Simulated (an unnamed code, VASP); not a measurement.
Sn: VASP beside the unnamed code

File INCAR:

```
PREC = Accurate ; ENCUT = 520
EDIFF = 1E-6 ; ISMEAR = 0
SIGMA = 0.15 ; LREAL = F
LASPH = T ; NELM = 80
ALGO = Fast ; ISIF = 2
LWAVE = F ; LCHARG = F
GGA = PE ; NBANDS = 21
```

Contents of KPOINTS:

```
Automatic mesh
0
Gamma
  12 12 12
```

POSCAR

```
Sn
1.0
    0.0000000000      3.1482320000      3.2942840000
    3.1482320000      0.0000000000      3.2942840000
    3.1482320000      3.1482320000      0.0000000000
Sn
2
Direct
    0.5000000000      0.5000000000      0.5000000000
    0.7500000000      0.7500000000      0.7500000000
```

Input for the unnamed code:

```yaml
crystal:
  lattice:
    - [0.0, 3.148232, 3.294284]
    - [3.148232, 0.0, 3.294284]
    - [3.148232, 3.148232, 0.0]
  atoms:
    - { symbol: Sn, position: [0.5, 0.5, 0.5] }
    - { symbol: Sn, position: [0.75, 0.75, 0.75] }
basis:
  ecutwfc: 420
kpoints:
  mp_grid: { grid: [12, 12, 12] }
hamiltonian:
  xc: pbe
scf:
  occupations: { method: gaussian, width: 0.15 }
output:
  forces: true
  stress: true
  eigenvalues: true
```

Change from the starting cell: strain -0.030 along x and y, +0.015 along z, atoms carried along.

Alike in both runs: task single point; functional PBE; k mesh 12 × 12 × 12; occupations gaussian, width 0.15 eV; no spin polarisation.

```csv
,VASP,unnamed code
version,VASP 6.6.1,unnamed code
potentials or method,"VASP PAW PBE potentials, release 64 (Sn_d)","scalar-relativistic, plane waves, PAW"
plane-wave cutoff (eV),520,420
valence electrons in the cell,28,28
```

|  | VASP | unnamed code | unnamed code less VASP |
| --- | --- | --- | --- |
| gap on the k mesh at the Fermi level (eV) | none | none | - |
| pressure (GPa) | 5.7 | 5.8 | +0.07 |
| traceless stress, the component that is largest in VASP (GPa) | -0.96 | -0.96 | -0.001 |

A gap of «none» marks a metal or a gap that the smearing closes.

Time and hardware:

|  | VASP | unnamed code |
| --- | --- | --- |
| wall time | not given | 13 s |
| run on | 1 core | 1 thread |
| processor | Intel Xeon 6975P-C (Granite Rapids) | Intel Xeon Platinum 8259CL (Skylake/Cascade Lake) |
| launch command | `mpirun -np 1 vasp_std > vasp.out` | `dft run input.yaml --threads 1 --pin off --max-ram 2560MiB --backend cpu --events-out ev --progress --plain --runs-dir out` |

Each time is that of a single run on a host shared with other jobs, which can slow it. A run may also have computed things that aren't shown. The unnamed code was a development build. These times show the scale of the cost.
